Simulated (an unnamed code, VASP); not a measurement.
## Ir2O in VASP and in the unnamed code

```
Ir O
1.0
     4.23380    0.00000    0.00000
    -2.11690    3.66658    0.00000
     0.00000    0.00000    2.63204
Ir O
2 1
Direct
  0.33333 0.66667 0.50000
  0.66667 0.33333 0.50000
  0.00000 0.00000 0.00000
```

Change from the starting cell: species swapped into the LaGa2 type (P6/mmm, No. 191).

Alike in both runs: functional PBE; k mesh 12 × 12 × 18; occupations gaussian, width 0.1 eV; no spin polarisation.

The unnamed code relaxed the structure, and its values are those at the end. VASP's run is a single point on that final structure, the one shown.

```csv
,VASP,unnamed code
version,VASP 6.6.1,unnamed code
potentials or method,"VASP PAW PBE potentials, release 64 (Ir, O)","scalar-relativistic, plane waves, PAW"
plane-wave cutoff (eV),520,420
valence electrons in the cell,24,40
```

|  | VASP | unnamed code | unnamed code less VASP |
| --- | --- | --- | --- |
| gap on the k mesh at the Fermi level (eV) | none | none | - |
| pressure (GPa) | 0.0 | 0.0 | -0.05 |

A gap of «none» marks a metal or a gap that the smearing closes. The functional is the same, so the differences come from potentials, cutoffs and numerics. VASP's potentials hold 24 valence electrons a cell and the unnamed code's 40, so a difference there can come from the potentials and not from the codes.

Neither program's run includes spin-orbit coupling.

Cost of the runs:

- unnamed code: 25 s of wall time on 1 thread of an Intel Xeon 6975P-C (Granite Rapids), started by `dft run input.yaml --threads 1 --pin off --max-ram 2560MiB --backend cpu --events-out ev --progress --plain --runs-dir out`.

Each time is that of a single run on a shared host, so it is rough. The unnamed code's time covers its whole relaxation, of 5 steps. The unnamed code was a development build. These times show the scale of the cost.
